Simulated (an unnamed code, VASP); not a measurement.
Si3Ru4: VASP beside the unnamed code

```xyz
7
Lattice="4.5662 0.0000 0.0000 -2.2831 3.9544 0.0000 0.0000 0.0000 5.1929" Properties=species:S:1:pos:R:3 pbc="T T T"
Si    2.2831    0.0000    2.5964
Si   -1.1415    1.9772    2.5964
Si    1.1415    1.9772    2.5964
Ru    0.0000    2.6363    0.0000
Ru    2.2831    1.3181    0.0000
Ru    0.0000    0.0000    3.9624
Ru    0.0000    0.0000    1.2304
```

Alike in both runs: functional PBE; k mesh 4 × 4 × 3; occupations gaussian, width 0.2 eV; no spin polarisation.

The unnamed code relaxed the structure, and its values are those at the end. VASP's run is a single point on that final structure, the one shown.

|  | VASP | unnamed code |
| --- | --- | --- |
| version | VASP 6.6.1 | unnamed code |
| potentials or method | VASP PAW PBE potentials, release 64 (Si, Ru_pv), cutoff 500 eV | scalar-relativistic, plane waves, PAW |
| valence electrons in the cell | 68 | 76 |

|  | VASP | unnamed code | unnamed code less VASP |
| --- | --- | --- | --- |
| gap on the k mesh at the Fermi level (eV) | none | none | - |
| pressure (GPa) | -0.2 | -0.1 | +0.13 |
| rms of the force components (eV/Å) | 0.013 | 0.009 | -0.0036 |

A gap of «none» marks a metal or a gap that the smearing closes. VASP's potentials hold 68 valence electrons a cell and the unnamed code's 76, so a difference there can come from the potentials and not from the codes.

The k mesh is coarse, so the values compare programs but aren't converged.

Time and hardware:

|  | VASP | unnamed code |
| --- | --- | --- |
| wall time | not given | 8.5 s |
| run on | 1 core | 1 thread |
| processor | Intel Xeon Platinum 8259CL (Skylake/Cascade Lake) | Intel Xeon Gold 6455B (Sapphire Rapids) |
| launch command | `mpirun -np 1 vasp_std > vasp.out` | `dft run input.yaml --threads 1 --pin off --max-ram 2560MiB --backend cpu --events-out ev --progress --plain --runs-dir out` |

Each run was timed once on a shared host, so it is rough. The unnamed code's time covers its whole relaxation, of 6 steps. The unnamed code was a development build. These times show the scale of the cost.
